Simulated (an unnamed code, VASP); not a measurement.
Re in VASP and in the unnamed code

File INCAR:

```
SYSTEM = Re
PREC = Accurate
ENCUT = 520
EDIFF = 1E-6
ISMEAR = -1
SIGMA = 0.01
LREAL = .False.
LASPH = .True.
NELM = 150
ALGO = Normal
ISIF = 2
LWAVE = .False.
LCHARG = .True.
ISPIN = 2
MAGMOM = 3
LORBIT = 11
LMAXMIX = 4
GGA = PS
LELF = .True.
LVHAR = .True.
ISYM = 0
NBANDS = 14
```

KPOINTS

```
regular mesh
0
Gamma
  1 1 1
  0 0 0
```

Contents of POSCAR:

```
Re
1.0
   14.0000000000      0.0000000000      0.0000000000
    0.0000000000     14.4000000000      0.0000000000
    0.0000000000      0.0000000000     14.8000000000
Re
1
Direct
    0.5000000000      0.5000000000      0.5000000000
```

Input for the unnamed code:

```yaml
crystal:
  lattice:
    - [14.0, 0.0, 0.0]
    - [0.0, 14.4, 0.0]
    - [0.0, 0.0, 14.8]
  atoms:
    - { symbol: Re, position: [0.5, 0.5, 0.5], spin: 3.0 }
  symmetry: { detect: false, time_reversal: true }
hamiltonian:
  xc: pbesol
  pseudopotentials:
    kind: paw
    paw:
      Re: "pseudopotentials/Re.paw"
basis:
  ecutwfc: 420
  fft_grid_basis: typed
kpoints:
  mp_grid: { grid: [1, 1, 1], shift: [0, 0, 0] }
magnetization:
  spin_polarized: true
scf:
  occupations: { method: fermi_dirac, width: 0.01 }
```

Alike in both runs: task single point; functional PBEsol; k mesh 1 × 1 × 1; occupations fermi-dirac, width 0.01 eV; collinear spin.

|  | VASP | unnamed code |
| --- | --- | --- |
| version | VASP 6.6.1 | unnamed code |
| potentials or method | VASP PAW PBE potentials, release 64 (Re) | plane waves (420 eV) with PAW, scalar-relativistic |
| plane-wave cutoff (eV) | 520 | 420 |
| valence electrons in the cell | 7 | 15 |

|  | VASP | unnamed code | unnamed code less VASP |
| --- | --- | --- | --- |
| gap on the k mesh at the Fermi level (eV) | 1.32 | 1.36 | +0.037 |
| net moment per atom (μB) | 5.00 | 5.00 | 0.000 |
| size of the moment on the site where the two differ most (μB) | 4.43 | 5.00 | +0.567 |

VASP's potentials were made for PBE, not for PBEsol, and the unnamed code warns of the same on its side. Site moments also hang on the region over which each program counts them. VASP's potentials hold 7 valence electrons a cell and the unnamed code's 15, so a difference there can come from the potentials and not from the codes.

Spin-orbit coupling is off throughout.
